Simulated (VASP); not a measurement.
Wanted: the native input for a VASP 6.6.1 run.

```yaml
Task: single point
Functional: LDA
Potentials_or_basis: VASP PAW LDA potentials, release 64 (Li_sv, C, N, O)
Cutoff: 750 eV
k_mesh: 9 × 9 × 9
Occupations: gaussian, width 0.05 eV
Spin: no spin polarisation
Dipole_correction: no
Further_INCAR_settings: ALGO = Normal; EDIFF = 1e-06; NBANDS = 17
```

The structure of LiCNO lies in POSCAR:

```
LiCNO
1.0
    1.6439881806      0.9491570186      4.7620539288
   -1.6439881806      0.9491570186      4.7620539288
    0.0000000000     -1.8983140372      4.7620539288
Li C N O
1 1 1 1
Direct
    0.0052590000      0.0052590000      0.0052590000
    0.4974620000      0.4974620000      0.4974620000
    0.4139600000      0.4139600000      0.4139600000
    0.5833190000      0.5833190000      0.5833190000
```

One way to write it, as run:

INCAR

```
SYSTEM = LiCNO
PREC     = Accurate       ! precision mode
ENCUT    = 750            ! plane-wave cutoff, eV
EDIFF    = 1E-6           ! SCF threshold, eV
ISMEAR   = 0              ! smearing method
SIGMA    = 0.05           ! smearing width, eV
LREAL    = .FALSE.        ! projectors in reciprocal space
LASPH    = .TRUE.         ! aspherical terms in the spheres
NELM     = 120            ! most SCF steps
ALGO     = Normal         ! electronic algorithm
ISIF     = 2              ! what is computed and relaxed
LWAVE    = .FALSE.        ! write WAVECAR
LCHARG   = .FALSE.        ! write CHGCAR
GGA      = CA             ! functional
NBANDS   = 17             ! bands
GGA_COMPAT= .FALSE.
```

KPOINTS

```
Automatic mesh
0
G
  9 9 9
  0 0 0
```

Potentials or basis: VASP PAW LDA potentials, release 64 (Li_sv, C, N, O).

The run is started by

```bash
$ cat potpaw_LDA.64/Li_sv/POTCAR potpaw_LDA.64/C/POTCAR potpaw_LDA.64/N/POTCAR potpaw_LDA.64/O/POTCAR > POTCAR
$ mpirun -np 1 vasp_std > vasp.out
```

It gave:

The pressure is -5.5 GPa, the largest force is 0.479 eV/Å and the band gap on the k mesh is 4.46 eV (least direct gap 4.62 eV).

Caveat: the cell stands under tension.

It took 2.8 min on 1 thread of Intel Xeon 8481C (shared host), peak memory 0.32 GiB.
